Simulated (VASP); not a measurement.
# Li3Be2 (Fd-3m) in VASP: a series of runs

Runs on Li3Be2. Level: PBE. Tasks: single point, relaxation of cell and atoms.

Program: VASP 6.6.1. These are calculated values, not measurements. Logs are shortened: lines on timing, memory, paths and dates and some standing lists are left out, and cuts for length are marked.

## (1) The cell of the first run

Symmetry: Fd-3m, No. 227, cubic system. Conventional cell: a = 8.993 Å, b = 8.993 Å, c = 8.993 Å, α = 90.00°, β = 90.00°, γ = 90.00°. Within 4.2 Å of Li (site symmetry -3m) lie 12 Li at 3.18 to 3.73 Å and 6 Be at 3.18 Å. Li (site symmetry -43m) has 4 Be at 1.95 Å within 2.6 Å. Within 2.6 Å of Be (site symmetry -3m) lie 2 Li at 1.95 Å.

The cell was generated, and may not be a known phase.

## (2) Single point, PBE

Contents of INCAR:

```
SYSTEM = Li3Be2
  PREC = Accurate
  ENCUT = 520
  EDIFF = 1E-6
  ISMEAR = 0
  SIGMA = 0.1
  LREAL = .False.
  LASPH = .True.
  NELM = 100
  ALGO = Normal
  ISIF = 2
  LWAVE = .False.
  LCHARG = .True.
  GGA = PE
  LELF = .True.
  LVHAR = .True.
  NBANDS = 24
```

Contents of KPOINTS:

```
Automatic mesh
0
Gamma
  8 8 8
  0 0 0
```

Contents of POSCAR:

```
Li3Be2
1.0
    0.0000000000      4.4967241815      4.4967241815
    4.4967241815      0.0000000000      4.4967241815
    4.4967241815      4.4967241815      0.0000000000
Li Be
6 4
Direct
    0.6250000000      0.6250000000      0.6250000000
    0.6250000000      0.6250000000      0.1250000000
    0.6250000000      0.1250000000      0.6250000000
    0.1250000000      0.6250000000      0.6250000000
    0.2500000000      0.2500000000      0.2500000000
    0.0000000000      0.0000000000      0.0000000000
    0.1250000000      0.1250000000      0.1250000000
    0.1250000000      0.1250000000      0.6250000000
    0.1250000000      0.6250000000      0.1250000000
    0.6250000000      0.1250000000      0.1250000000
```

Potentials or basis: VASP PAW PBE potentials, release 64 (Li_sv, Be).

Started as:

```
> cat potpaw_PBE.64/Li_sv/POTCAR potpaw_PBE.64/Be/POTCAR > POTCAR
> mpirun -np 1 vasp_std > vasp.out
```

OUTCAR:

```text
SYSTEM = Li3Be2
   PREC = Accurate
   ENCUT = 520
   EDIFF = 1E-6
   ISMEAR = 0
   LREAL = .False.
   LASPH = .True.
   NELM = 100
   ISIF = 2
   GGA = PE

 ion  position               nearest neighbor table
   1  0.625  0.625  0.625-
   2  0.625  0.625  0.125-
   3  0.625  0.125  0.625-
   4  0.125  0.625  0.625-
   5  0.250  0.250  0.250-   7 1.95   8 1.95   9 1.95  10 1.95
   6  0.000  0.000  0.000-   7 1.95   8 1.95   9 1.95  10 1.95
   7  0.125  0.125  0.125-   5 1.95   6 1.95
   8  0.125  0.125  0.625-   5 1.95   6 1.95
   9  0.125  0.625  0.125-   5 1.95   6 1.95
  10  0.625  0.125  0.125-   5 1.95   6 1.95

  LATTYP: Found a face centered cubic cell.
 ALAT       =     8.9934483630

  Lattice vectors:

 A1 = (   0.0000000000,   4.4967241815,   4.4967241815)
 A2 = (   4.4967241815,   0.0000000000,   4.4967241815)
 A3 = (   4.4967241815,   4.4967241815,   0.0000000000)

Analysis of symmetry for initial positions (statically):
=====================================================================
 Subroutine PRICEL returns:
 Original cell was already a primitive cell.

 Routine SETGRP: Setting up the symmetry group for a
 face centered cubic supercell.

 Subroutine GETGRP returns: Found 48 space group operations
 (whereof 24 operations were pure point group operations)
 out of a pool of 48 trial point group operations.

The static configuration has the point symmetry T_d .
 The point group associated with its full space group is O_h .

Analysis of symmetry for dynamics (positions and initial velocities):
=====================================================================
 Subroutine PRICEL returns:
 Original cell was already a primitive cell.

 Routine SETGRP: Setting up the symmetry group for a
 face centered cubic supercell.

 Subroutine GETGRP returns: Found 48 space group operations
 (whereof 24 operations were pure point group operations)
 out of a pool of 48 trial point group operations.

The dynamic configuration has the point symmetry T_d .
 The point group associated with its full space group is O_h .

 Subroutine INISYM returns: Found 48 space group operations
 (whereof 24 operations are pure point group operations),
 and found     1 'primitive' translations

----------------------------------------------------------------------------------------

                                     Primitive cell

  volume of cell :     181.8523

  direct lattice vectors                    reciprocal lattice vectors
     0.000000000  4.496724182  4.496724182    -0.111192054  0.111192054  0.111192054
     4.496724182  0.000000000  4.496724182     0.111192054 -0.111192054  0.111192054
     4.496724182  4.496724182  0.000000000     0.111192054  0.111192054 -0.111192054

  length of vectors
     6.359328324  6.359328324  6.359328324     0.192590288  0.192590288  0.192590288

  position of ions in fractional coordinates (direct lattice)
     0.625000000  0.625000000  0.625000000
     0.625000000  0.625000000  0.125000000
     0.625000000  0.125000000  0.625000000
     0.125000000  0.625000000  0.625000000
     0.250000000  0.250000000  0.250000000
     0.000000000  0.000000000  0.000000000
     0.125000000  0.125000000  0.125000000
     0.125000000  0.125000000  0.625000000
     0.125000000  0.625000000  0.125000000
     0.625000000  0.125000000  0.125000000

  ion indices of the primitive-cell ions
   primitive index   ion index
                 1           1
                 2           2
                 3           3
                 4           4
                 5           5
                 6           6
                 7           7
                 8           8
                 9           9
                10          10

----------------------------------------------------------------------------------------

 KPOINTS: Automatic mesh

Automatic generation of k-mesh.
 Grid dimensions read from file:
 generate k-points for:    8    8    8

 Generating k-lattice:

  Cartesian coordinates                     Fractional coordinates (reciprocal lattice)
    -0.013899007  0.013899007  0.013899007     0.125000000  0.000000000  0.000000000
     0.013899007 -0.013899007  0.013899007     0.000000000  0.125000000  0.000000000
     0.013899007  0.013899007 -0.013899007     0.000000000  0.000000000  0.125000000

  Length of vectors
     0.024073786  0.024073786  0.024073786

  Shift w.r.t. Gamma in fractional coordinates (k-lattice)
     0.000000000  0.000000000  0.000000000

 Subroutine IBZKPT returns following result:
 ===========================================

 Found     29 irreducible k-points:

 Following reciprocal coordinates:
            Coordinates               Weight
  0.000000  0.000000  0.000000      1.000000
  0.125000  0.000000  0.000000      8.000000
  0.250000  0.000000  0.000000      8.000000
  0.375000  0.000000  0.000000      8.000000
  0.500000  0.000000  0.000000      4.000000
  0.125000  0.125000  0.000000      6.000000
[... 16 lines left out ...]
  0.500000  0.250000  0.125000     48.000000
 -0.375000  0.250000  0.125000     24.000000
 [... further k-points ...]
   k-points           NKPTS =     29   k-points in BZ     NKDIM =     29   number of bands    NBANDS=     24
   number of dos      NEDOS =    301   number of ions     NIONS =     10
   total plane-waves  NPLWV = 110592
   dimension x,y,z NGX =    48 NGY =   48 NGZ =   48
   dimension x,y,z NGXF=    96 NGYF=   96 NGZF=   96
   ions per type =               6   4
   NGX,Y,Z   is equivalent  to a cutoff of  12.55, 12.55, 12.55 a.u.
   NGXF,Y,Z  is equivalent  to a cutoff of  25.10, 25.10, 25.10 a.u.
 SYSTEM =  Li3Be2
   PREC   = accura    normal or accurate (medium, high low for compatibility)
   ISTART =      0    job   : 0-new  1-cont  2-samecut
   ICHARG =      2    charge: 1-file 2-atom 10-const
   ISPIN  =      1    spin polarized calculation?
   LNONCOLLINEAR =      F non collinear calculations
   LSORBIT =      F    spin-orbit coupling
   LASPH  =      T    aspherical Exc in radial PAW
   ENCUT  =  520.0 eV  38.22 Ry    6.18 a.u.  11.82 11.82 11.82*2*pi/ulx,y,z
   NELM   =    100;   NELMIN=  2; NELMDL= -5     # of ELM steps
   EDIFF  = 0.1E-05   stopping-criterion for ELM
   LREAL  =      F    real-space projection
   EDIFFG = 0.1E-04   stopping-criterion for IOM
   NSW    =      0    number of steps for IOM
   IBRION =     -1    ionic relax: 0-MD 1-quasi-New 2-CG
   NFREE  =      0    steps in history (QN), initial steepest desc. (CG)
   ISIF   =      2    stress and relaxation
   ISYM   =      2    0-nonsym 1-usesym 2-fastsym
   POTIM  = 0.5000    time-step for ionic-motion
   TEBEG  =    0.0;   TEEND  =   0.0 temperature during run
   PSTRESS=    0.0 pullay stress
   NELECT =      26.0000    total number of electrons
   NUPDOWN=      -1.0000    fix difference up-down
   EMIN   =  10.00;   EMAX   =-10.00  energy-range for DOS
   EFERMI =   0.00;   METHOD = LEGACY
   ISMEAR =     0;   SIGMA  =   0.10  broadening in eV -4-tet -1-fermi 0-gaus
   EFERMI_NEDOS =   21; number of points for ismear=-14 and -15
   IALGO  =     38    algorithm
   IMIX   =      4    mixing-type and parameters
     AMIX     =   0.40;   BMIX     =  1.00
     AMIX_MAG =   1.60;   BMIX_MAG =  1.00
  volume/ion in A,a.u.               =      18.19       122.72
  Fermi-wavevector in a.u.,A,eV,Ry     =   0.856038  1.617677  9.970363  0.732801
  Thomas-Fermi vector in A             =   1.972879
   LORBIT       =      0    0 simple, 1 ext, 2 COOP (PROOUT), +10 PAW based schemes
   GGA     = PE    functional components
   LHFCALC =     F    Hartree Fock is set to
   AEXX    =    0.0000 exact exchange contribution
   IVDW    =     0    specifies the selected vdW correction
   LEPSILON=     F    determine dielectric tensor
   LRPA    =     F    only Hartree local field effects (RPA)
 non-spin polarized calculation
 Gauss-broadening in eV      SIGMA  =   0.10
  energy-cutoff  :      520.00
  volume of cell :      181.85
 maximum number of plane-waves:      4916
   NGX = 23   NGY = 23   NGZ = 23

 number of electron      26.0000041 magnetization

 Free energy of the ion-electron system (eV)
  ---------------------------------------------------
  ext. energy  EPLUGINS =         0.00000000
  ---------------------------------------------------
  free energy    TOTEN  =       -16.03693004 eV

  energy without entropy =      -16.01946139  energy(sigma->0) =      -16.02819572

 E-fermi :   1.0103     XC(G=0):  -7.4976

 val. band max:        1.0051836375   @ k =   0.3750   0.2500   0.1250
 cond. band min:       1.0145488835   @ k =   0.2500   0.2500   0.0000
 fundamental gap:      0.0093652460
 Fermi energy:         1.0102787491

 k-point     1 :       0.0000    0.0000    0.0000
  band No.  band energies     occupation
      1     -46.0195      2.00000
      2     -46.0123      2.00000
      3     -46.0123      2.00000
      4     -46.0123      2.00000
      5     -44.7848      2.00000
      6     -44.7832      2.00000
[... 16 lines left out ...]
     23       5.0452      0.00000
     24       5.0453      0.00000

 k-point     2 :       0.1250    0.0000    0.0000
  band No.  band energies     occupation
      1     -46.0193      2.00000
      2     -46.0125      2.00000
      3     -46.0123      2.00000
      4     -46.0123      2.00000
      5     -44.7847      2.00000
      6     -44.7833      2.00000
[... 16 lines left out ...]
     23       5.0059      0.00000
     24       5.0334      0.00000
[... 565 lines left out ...]
     23       5.6258      0.00000
     24       5.8426      0.00000

 k-point    24 :      -0.3750    0.2500    0.1250
  band No.  band energies     occupation
      1     -46.0171      2.00000
      2     -46.0146      2.00000
      3     -46.0123      2.00000
      4     -46.0123      2.00000
      5     -44.7842      2.00000
      6     -44.7837      2.00000
[... 16 lines left out ...]
     23       5.5826      0.00000
     24       5.7793      0.00000

 [... further k-points ...]

------------------------ aborting loop because EDIFF is reached ----------------------------------------

  FORCE on cell =-STRESS in cart. coord.  units (eV):
  Direction    XX          YY          ZZ          XY          YZ          ZX
  --------------------------------------------------------------------------------------
  -------------------------------------------------------------------------------------
  Total       -0.0417663     -0.0417663     -0.0417663      0.0000000     -0.0000000      0.0000000
  in kB       -0.3679746     -0.3679746     -0.3679746      0.0000000     -0.0000000      0.0000000
  external PRESSURE =      -0.3679746 kB  Pullay stress =       0.0000000 kB

 VOLUME and BASIS-vectors are now :
 -----------------------------------------------------------------------------
  energy-cutoff  :      520.00
  volume of cell :      181.85
      direct lattice vectors                 reciprocal lattice vectors
     0.000000000  4.496724182  4.496724182    -0.111192054  0.111192054  0.111192054
     4.496724182  0.000000000  4.496724182     0.111192054 -0.111192054  0.111192054
     4.496724182  4.496724182  0.000000000     0.111192054  0.111192054 -0.111192054

 POSITION                                       TOTAL-FORCE (eV/Angst)
 -----------------------------------------------------------------------------------
      5.62091      5.62091      5.62091        -0.000000     -0.000000      0.000000
      3.37254      3.37254      5.62091        -0.000000     -0.000000      0.000000
      3.37254      5.62091      3.37254        -0.000000     -0.000000      0.000000
      5.62091      3.37254      3.37254        -0.000000     -0.000000      0.000000
      2.24836      2.24836      2.24836        -0.000000     -0.000000     -0.000000
      0.00000      0.00000      0.00000         0.000000      0.000000      0.000000
      1.12418      1.12418      1.12418        -0.000000     -0.000000      0.000000
      3.37254      3.37254      1.12418        -0.000000     -0.000000      0.000000
      3.37254      1.12418      3.37254        -0.000000     -0.000000      0.000000
      1.12418      3.37254      3.37254        -0.000000     -0.000000      0.000000
 -----------------------------------------------------------------------------------
    total drift:                                0.000000      0.000000      0.000000

  FREE ENERGIE OF THE ION-ELECTRON SYSTEM (eV)
  ---------------------------------------------------
  free  energy   TOTEN  =       -16.0369300436 eV

  energy  without entropy=      -16.0194613910  energy(sigma->0) =      -16.02819572
```

Run time: 66 s. Hardware: 1 thread of AMD EPYC 9R45 (Zen 5), shared host; peak memory 0.32 GiB.

What came out:

* Free energy: -16.0369 eV
* Band gap on the k mesh: zero (bands 13 and 14 overlap by 1.94 eV)

Caveat: the cutoff is under 1.25 times the usual one of these potentials, so pressure, stress and relaxed cells hold a basis-set (Pulay) error.

## (3) Relaxation of cell and atoms, PBE

This run uses another cell than the first one, of 17.81 Å³/atom.

Contents of INCAR:

```
SYSTEM = Li3Be2
PREC = Accurate
ENCUT = 600
EDIFF = 1E-6
ISMEAR = 0
SIGMA = 0.1
LREAL = .FALSE.
LASPH = .TRUE.
NELM = 100
ALGO = Normal
ISIF = 3
LWAVE = .FALSE.
LCHARG = .FALSE.
GGA = PE
IBRION = 2
NSW = 100
EDIFFG = -0.01
```

Contents of KPOINTS:

```
regular mesh
0
G
  8 8 8
  0 0 0
```

Changes to POSCAR since step 2:

```diff
@@ -2,5 +2,5 @@
 1.0
-    0.0000000000      4.4967241815      4.4967241815
-    4.4967241815      0.0000000000      4.4967241815
-    4.4967241815      4.4967241815      0.0000000000
+    0.0000000000      4.4654391921      4.4654391921
+    4.4654391921      0.0000000000      4.4654391921
+    4.4654391921      4.4654391921      0.0000000000
 Li Be
```

Potentials or basis: VASP PAW PBE potentials, release 64 (Li_sv, Be).

Started as:

```
> cat potpaw_PBE.64/Li_sv/POTCAR potpaw_PBE.64/Be/POTCAR > POTCAR
> mpirun -np 1 vasp_std > vasp.out
```

Run time: 2.1 min. Hardware: 1 thread of AMD EPYC 9R45 (Zen 5), shared host; peak memory 0.37 GiB.

Results (log left out):

| Item | Value |
| --- | --- |
| Free energy | -16.0351 eV |
| Relaxed volume | 18.04 Å³/atom |
| Relaxed cell | a = 6.343 Å, b = 6.343 Å, c = 6.343 Å, α = 60.00°, β = 60.00°, γ = 60.00° |
| Space group after relaxing (to 0.1 Å) | Fd-3m (No. 227) |
| Energy gained by relaxing | 0.3 meV/atom |
| Ionic steps | 3 |
| Pressure after relaxing | 0.1 GPa |
| Band gap on the k mesh | zero (bands 13 and 14 overlap by 1.94 eV) |

Step by step:
```tsv
step	energy change (eV)	largest force (eV/Å)	pressure (GPa)	volume (Å³)
1	0.0000	0.0000	0.29	178.08
2	-0.0013	0.0000	0.21	178.92
3	-0.0027	0.0000	0.07	180.44
```

Final structure:
```cif
data_structure
_symmetry_space_group_name_H-M 'P 1'
_symmetry_Int_Tables_number 1
_cell_length_a 6.3429
_cell_length_b 6.3429
_cell_length_c 6.3429
_cell_angle_alpha 60.000
_cell_angle_beta 60.000
_cell_angle_gamma 60.000
_cell_volume 180.44
loop_
_atom_site_label
_atom_site_type_symbol
_atom_site_fract_x
_atom_site_fract_y
_atom_site_fract_z
_atom_site_occupancy
Li1 Li 0.62500 0.62500 0.62500 1
Li2 Li 0.62500 0.62500 0.12500 1
Li3 Li 0.62500 0.12500 0.62500 1
Li4 Li 0.12500 0.62500 0.62500 1
Li5 Li 0.25000 0.25000 0.25000 1
Li6 Li 0.00000 0.00000 0.00000 1
Be1 Be 0.12500 0.12500 0.12500 1
Be2 Be 0.12500 0.12500 0.62500 1
Be3 Be 0.12500 0.62500 0.12500 1
Be4 Be 0.62500 0.12500 0.12500 1
```

Levels at points of the mesh, in eV from the Fermi level:
| k point | band 11 | band 12 | band 13 | band 14 | band 15 | band 16 |
| --- | --- | --- | --- | --- | --- | --- |
| (0.00, 0.00, 0.00) | -1.37 | -1.37 | -1.37 | -0.83 | 0.20 | 0.20 |
| (0.50, 0.00, 0.00) | -1.10 | -0.94 | -0.94 | 0.31 | 1.60 | 1.68 |
| (0.50, 0.50, 0.00) | -1.53 | -1.53 | 1.11 | 1.11 | 1.51 | 1.51 |

Caveat: the cutoff is under 1.25 times the usual one of these potentials, so pressure, stress and relaxed cells hold a basis-set (Pulay) error.

## (4) Single point, PBE

Contents of INCAR:

```
PREC = Accurate ; ENCUT = 520
EDIFF = 1E-6 ; ISMEAR = 0
SIGMA = 0.1 ; LREAL = F
LASPH = T ; NELM = 100
ALGO = Normal ; ISIF = 2
LWAVE = F ; LCHARG = F
GGA = PE ; NBANDS = 24
```

Contents of KPOINTS:

```
Automatic mesh
0
Gamma
  8 8 8
```

Changes to POSCAR since step 3:

```diff
@@ -2,5 +2,5 @@
 1.0
-    0.0000000000      4.4654391921      4.4654391921
-    4.4654391921      0.0000000000      4.4654391921
-    4.4654391921      4.4654391921      0.0000000000
+    0.0000000000      4.4967241815      4.4967241815
+    4.4967241815      0.0000000000      4.4967241815
+    4.4967241815      4.4967241815      0.0000000000
 Li Be
```

Started as:

```
> cat potpaw_PBE.64/Li_sv/POTCAR potpaw_PBE.64/Be/POTCAR > POTCAR
> mpirun -np 1 vasp_std > vasp.out
```

It took 63 s on 1 thread of AMD EPYC 9R45 (Zen 5), shared host; peak memory 0.32 GiB.

Results (log left out):

| Item | Value |
| --- | --- |
| Free energy | -16.0369 eV |
| Band gap on the k mesh | zero (bands 13 and 14 overlap by 1.94 eV) |

Levels at points of the mesh, in eV from the Fermi level:
```csv
k point,band 9,band 10,band 11,band 12,band 13,band 14,band 15,band 16,band 17,band 18
"(0.00, 0.00, 0.00)",-1.50,-1.50,-1.37,-1.37,-1.37,-0.83,0.21,0.21,1.08,1.43
"(0.50, 0.00, 0.00)",-2.13,-2.13,-1.10,-0.93,-0.93,0.31,1.59,1.67,1.71,1.71
"(0.50, 0.50, 0.00)",-2.74,-2.74,-1.52,-1.52,1.11,1.11,1.50,1.50,1.90,1.90
```

Caveat: the cutoff is under 1.25 times the usual one of these potentials, so pressure, stress and relaxed cells hold a basis-set (Pulay) error.

## (5) Single point, PBE

This run uses another cell than the first one, of 17.81 Å³/atom.

Contents of INCAR:

```
SYSTEM = Li3Be2
ALGO = Normal
EDIFF = 1E-6
ENCUT = 750
GGA = PE
GGA_COMPAT = .FALSE.
ISIF = 2
ISMEAR = 0
LASPH = .TRUE.
LCHARG = .TRUE.
LELF = .TRUE.
LREAL = .FALSE.
LVHAR = .TRUE.
LWAVE = .FALSE.
NBANDS = 24
NELM = 120
PREC = Accurate
SIGMA = 0.1
```

Contents of KPOINTS:

```
k-points
0
G
  4 4 4
  0 0 0
```

Contents of POSCAR:

```
Li3Be2
1.0
    0.0000000000      4.4654391921      4.4654391921
    4.4654391921      0.0000000000      4.4654391921
    4.4654391921      4.4654391921      0.0000000000
Li Be
6 4
Direct
    0.1250000000      0.1250000000      0.1250000000
    0.1250000000      0.1250000000      0.6250000000
    0.1250000000      0.6250000000      0.1250000000
    0.6250000000      0.1250000000      0.1250000000
    0.7500000000      0.7500000000      0.7500000000
    0.5000000000      0.5000000000      0.5000000000
    0.6250000000      0.6250000000      0.6250000000
    0.6250000000      0.6250000000      0.1250000000
    0.6250000000      0.1250000000      0.6250000000
    0.1250000000      0.6250000000      0.6250000000
```

Started as:

```
> cat potpaw_PBE.64/Li_sv/POTCAR potpaw_PBE.64/Be/POTCAR > POTCAR
> mpirun -np 1 vasp_std > vasp.out
```

Run time: 81 s. Hardware: 1 thread of Intel Xeon (Emerald Rapids), shared host; peak memory 0.42 GiB.

Results (log left out):

* Free energy: -15.8726 eV
* Pressure: 0.0 GPa
* Band gap on the k mesh: zero (bands 13 and 14 overlap by 1.95 eV)

Levels at points of the mesh, in eV from the Fermi level:
```tsv
k point	band 9	band 10	band 11	band 12	band 13	band 14	band 15	band 16	band 17	band 18
(0.00, 0.00, 0.00)	-1.53	-1.53	-1.34	-1.34	-1.34	-0.82	0.21	0.21	1.11	1.51
(0.50, 0.00, 0.00)	-2.13	-2.13	-1.09	-0.94	-0.94	0.33	1.65	1.71	1.74	1.74
(0.50, 0.50, 0.00)	-2.75	-2.75	-1.52	-1.52	1.13	1.13	1.54	1.54	1.93	1.93
```

## (6) The runs side by side

```csv
task,cell,k mesh,cutoff (eV),gap on the mesh (eV),pressure (GPa)
single point,"a = 6.359 Å, angles 60.0°, 10 atoms",8 × 8 × 8,520,none,-
relaxation of cell and atoms,"relaxed from a = 6.315 Å, angles 60.0°, 10 atoms",8 × 8 × 8,600,none,0.1
single point,"a = 6.315 Å, angles 60.0°, 10 atoms",4 × 4 × 4,750,none,0.0
```

Alike in all rows: level PBE; potentials or basis VASP PAW PBE potentials, release 64 (Li_sv, Be); no spin polarisation; smearing gaussian 0.1 eV.

Caveats: the cutoff is under 1.25 times the usual one of these potentials, so pressure, stress and relaxed cells hold a basis-set (Pulay) error (at least some runs).

Absolute energies hang on the potentials; compare differences alone.

The gap in the log of VASP goes by the Fermi energy; the results here count the filled bands.